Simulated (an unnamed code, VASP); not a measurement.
## Sr3Te in VASP and in the unnamed code

The input INCAR:

```
SYSTEM = Sr3Te
  PREC = Accurate
  ENCUT = 600
  EDIFF = 1E-6
  ISMEAR = 0
  SIGMA = 0.1
  LREAL = .False.
  LASPH = .True.
  NELM = 100
  ALGO = Normal
  ISIF = 3
  LWAVE = .False.
  LCHARG = .False.
  GGA = PE
  IBRION = 2
  NSW = 90
  EDIFFG = -0.04
```

Contents of KPOINTS:

```
regular mesh
0
Gamma
  4 4 4
  0 0 0
```

POSCAR

```
Sr3Te
1.0
    5.0356704488      0.0000000000      0.0000000000
    0.0000000000      5.0356704488      0.0000000000
    0.0000000000      0.0000000000      5.0356704488
Sr Te
3 1
Direct
    0.0000000000      0.5000000000      0.5000000000
    0.5000000000      0.0000000000      0.5000000000
    0.5000000000      0.5000000000      0.0000000000
    0.0000000000      0.0000000000      0.0000000000
```

Input for the unnamed code:

```yaml
crystal:
  lattice:
    - [5.0356704488, 0.0, 0.0]
    - [0.0, 5.0356704488, 0.0]
    - [0.0, 0.0, 5.0356704488]
  atoms:
    - { symbol: Sr, position: [0.0, 0.5, 0.5] }
    - { symbol: Sr, position: [0.5, 0.0, 0.5] }
    - { symbol: Sr, position: [0.5, 0.5, 0.0] }
    - { symbol: Te, position: [0.0, 0.0, 0.0] }
basis:
  ecutwfc: 420
kpoints:
  mp_grid: { grid: [4, 4, 4] }
hamiltonian:
  xc: pbe
scf:
  occupations: { method: gaussian, width: 0.1 }
  lower_state_search: "off"
output:
  forces: true
  stress: true
  eigenvalues: true
relax:
  adjacent_minimum: "off"
  f_tol: 0.04
  max_steps: 70
  cell: { stress_tol: 0.4 }
```

Alike in both runs: task relaxation of cell and atoms; functional PBE; k mesh 4 × 4 × 4; occupations gaussian, width 0.1 eV; no spin polarisation.

|  | VASP | unnamed code |
| --- | --- | --- |
| version | VASP 6.6.1 | unnamed code |
| potentials or method | VASP PAW PBE potentials, release 64 (Sr_sv, Te) | scalar-relativistic, plane waves, PAW |
| plane-wave cutoff (eV) | 600 | 420 |
| valence electrons in the cell | 36 | 46 |

The unnamed code gave:

| Property | Result |
| --- | --- |
| gap on the k mesh at the Fermi level, each at its own relaxed structure (eV) | none |
| relaxed volume (Å³/atom) | 40.12 |
| relaxed length of the cell vector where the two differ most in proportion (Å) | 5.434 |

Problem. Which values does VASP return?

Solution. gap on the k mesh at the Fermi level, each at its own relaxed structure (eV): none; relaxed volume (Å³/atom): 41.03; relaxed length of the cell vector where the two differ most in proportion (Å): 5.475.

A gap of «none» marks a metal or a gap that the smearing closes. VASP's potentials hold 36 valence electrons a cell and the unnamed code's 46, so a difference there can come from the potentials and not from the codes.

Spin-orbit coupling is off throughout. Noted on VASP's run: the volume moved by over 15 %.

Time and hardware:

|  | VASP | unnamed code |
| --- | --- | --- |
| wall time | not given | 13 s |
| run on | 1 core | 1 thread |
| processor | Intel Xeon 6975P-C | Arm Neoverse V2 |
| launch command | `mpirun -np 1 vasp_std > vasp.out` | `dft run input.yaml --threads 1 --pin off --max-ram 2560MiB --backend cpu --events-out ev --progress --plain --runs-dir out` |

Each run was timed once on a host shared with other jobs, which can slow it. The unnamed code's time covers its whole relaxation, of 4 steps. The unnamed code was a development build.
